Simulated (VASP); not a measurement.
Set up this calculation in VASP 6.6.1, as the native input.

* Task: single point
* Functional: r2SCAN
* Potentials or basis: VASP PAW PBE potentials, release 64 (Ac, O)
* Cutoff: 520 eV
* k mesh: 10 × 10 × 10
* Occupations: gaussian, width 0.05 eV
* Spin: no spin polarisation
* Dipole correction: no
* Further INCAR settings: ALGO = Normal; EDIFF = 1e-06; NBANDS = 16

The system is AcO.

```
CELL_PARAMETERS angstrom
0.00000 2.94175 2.94175
2.94175 0.00000 2.94175
2.94175 2.94175 0.00000
ATOMIC_POSITIONS crystal
Ac 0.00000 0.00000 0.00000
O 0.25000 0.25000 0.25000
```

One way to write it, as run:

POSCAR

```
AcO
1.0
    0.0000000000      2.9417522507      2.9417522507
    2.9417522507      0.0000000000      2.9417522507
    2.9417522507      2.9417522507      0.0000000000
Ac O
1 1
Direct
    0.0000000000      0.0000000000      0.0000000000
    0.2500000000      0.2500000000      0.2500000000
```

INCAR.step1

```
PREC     = Accurate       # precision mode
ENCUT    = 520            # plane-wave cutoff, eV
ISMEAR   = 0              # smearing method
SIGMA    = 0.05           # smearing width, eV
LREAL    = False          # projectors in reciprocal space
LASPH    = True           # aspherical terms in the spheres
NELM     = 100            # most SCF steps
NBANDS   = 16             # bands
GGA      = PE             # functional
ALGO     = Normal         # electronic algorithm
EDIFF    = 1E-4           # SCF threshold, eV
LWAVE    = True           # write WAVECAR
LCHARG   = False          # write CHGCAR
```

INCAR.step2

```
PREC     = Accurate       # precision mode
ENCUT    = 520            # plane-wave cutoff, eV
EDIFF    = 1E-6           # SCF threshold, eV
ISMEAR   = 0              # smearing method
SIGMA    = 0.05           # smearing width, eV
LREAL    = False          # projectors in reciprocal space
LASPH    = True           # aspherical terms in the spheres
NELM     = 100            # most SCF steps
ALGO     = Normal         # electronic algorithm
ISIF     = 2              # what is computed and relaxed
LWAVE    = False          # write WAVECAR
LCHARG   = False          # write CHGCAR
METAGGA  = R2SCAN         # meta-GGA
LMIXTAU  = True         
NBANDS   = 16             # bands
ISTART   = 1
```

KPOINTS

```
Automatic mesh
0
Gamma
  10 10 10
```

Potentials or basis: VASP PAW PBE potentials, release 64 (Ac, O).

Command:

```bash
$ cat potpaw_PBE.64/Ac/POTCAR potpaw_PBE.64/O/POTCAR > POTCAR
$ cp INCAR.step1 INCAR
$ mpirun -np 1 vasp_std > vasp.out
$ cp INCAR.step2 INCAR
$ mpirun -np 1 vasp_std > vasp.out
```

It gave:

```
Pressure               : 0.0 GPa
Band gap on the k mesh : zero (an odd number of electrons rules out a gap without spin polarisation)
```

Caveat: the PAW data sets were made with another functional, which shifts forces and pressure a little; spin-orbit coupling is left out, which moves the levels of the heavy elements; an odd number of electrons without spin polarisation forces a metal; a magnetic or distorted state may lie lower.

Wall time 67 s on 1 thread of Intel(R) Xeon(R) Platinum 8559C (Emerald Rapids), on a shared host, peak memory 0.21 GiB.
